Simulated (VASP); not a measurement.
Cu3N, 4 atoms in the cell. Symmetry: Pm-3m, No. 221, cubic system. Conventional cell: a = 3.783 Å, b = 3.783 Å, c = 3.783 Å, α = 90.00°, β = 90.00°, γ = 90.00°. Cu (site symmetry 4/mmm) has 2 N at 1.89 Å within 2.5 Å. Within 2.5 Å of N (site symmetry m-3m) lie 6 Cu at 1.89 Å. 

- Program: VASP 6.6.1
- Task: single point
- Functional: RPBE
- Dispersion: D4
- Potentials or basis: VASP PAW PBE potentials, release 64 (Cu, N)
- Cutoff: 600 eV
- k mesh: 7 × 7 × 7
- Occupations: fermi-dirac, width 0.05 eV
- Spin: no spin polarisation
- Dipole correction: no
- Further INCAR settings: ALGO = Normal; EDIFF = 1e-06; NBANDS = 27

Potentials or basis: VASP PAW PBE potentials, release 64 (Cu, N).

Run with:

```sh
$ cat potpaw_PBE.64/Cu/POTCAR potpaw_PBE.64/N/POTCAR > POTCAR
$ mpirun -np 1 vasp_std > vasp.out
```

Hardware: 1 thread of Intel Xeon 8259CL, with other jobs on the host.

How long does it take, and how much memory?

It took 65 s on 1 thread of Intel Xeon 8259CL, with other jobs on the host, peak memory 0.18 GiB. Counts: scf iterations 15, k points 20.
